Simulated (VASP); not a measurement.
Wanted: the native input for a VASP 6.6.1 run.

| Property | Result |
| --- | --- |
| Task | single point |
| Functional | PBEsol |
| Dispersion | D4 |
| Potentials or basis | VASP PAW PBE potentials, release 64 (Sb) |
| Cutoff | 400 eV |
| k mesh | 12 × 12 × 1 |
| Occupations | gaussian, width 0.04 eV |
| Spin | no spin polarisation |
| Dipole correction | yes |
| Further INCAR settings | ALGO = Normal; EDIFF = 1e-06; NBANDS = 12; NELMDL = -8 |

The structure of Sb lies in POSCAR:

```
Sb
1.0
    3.9900056267      0.0000000000      0.0000000000
   -1.9950028134      3.4554462340      0.0000000000
    0.0000000000      0.0000000000     25.2100000000
Sb
2
Direct
    0.0000000000      0.0000000000      0.6260029776
    0.6666666667      0.3333333333      0.6916114296
```

The input as run:

INCAR

```
ALGO = Normal ; DIPOL = 0.5 0.5 0.659
EDIFF = 1E-6 ; ENCUT = 400
GGA = PS ; GGA_COMPAT = F
IDIPOL = 3 ; ISIF = 2
ISMEAR = 0 ; IVDW = 13
LASPH = T ; LCHARG = F
LDIPOL = T ; LREAL = F
LWAVE = F ; NBANDS = 12
NELM = 120 ; NELMDL = -8
PREC = Accurate ; SIGMA = 0.04
```

KPOINTS

```
k-points
0
Gamma
  12 12 1
```

Potentials or basis: VASP PAW PBE potentials, release 64 (Sb).

Run with:

```bash
$ cat potpaw_PBE.64/Sb/POTCAR > POTCAR
$ mpirun -np 1 vasp_std > vasp.out
```

It gave:

```json
{
 "Largest force": "0.110 eV/Å",
 "Band gap on the k mesh": "1.00 eV (least direct gap 1.73 eV)",
 "Dispersion energy per atom": "-0.136 eV"
}
```

Caveat: the PAW data sets were made with another functional, which shifts forces and pressure a little; spin-orbit coupling is left out, which moves the levels of the heavy elements.

It took 3.7 min on 1 thread of Intel Xeon 8481C, on a shared host, peak memory 0.34 GiB.
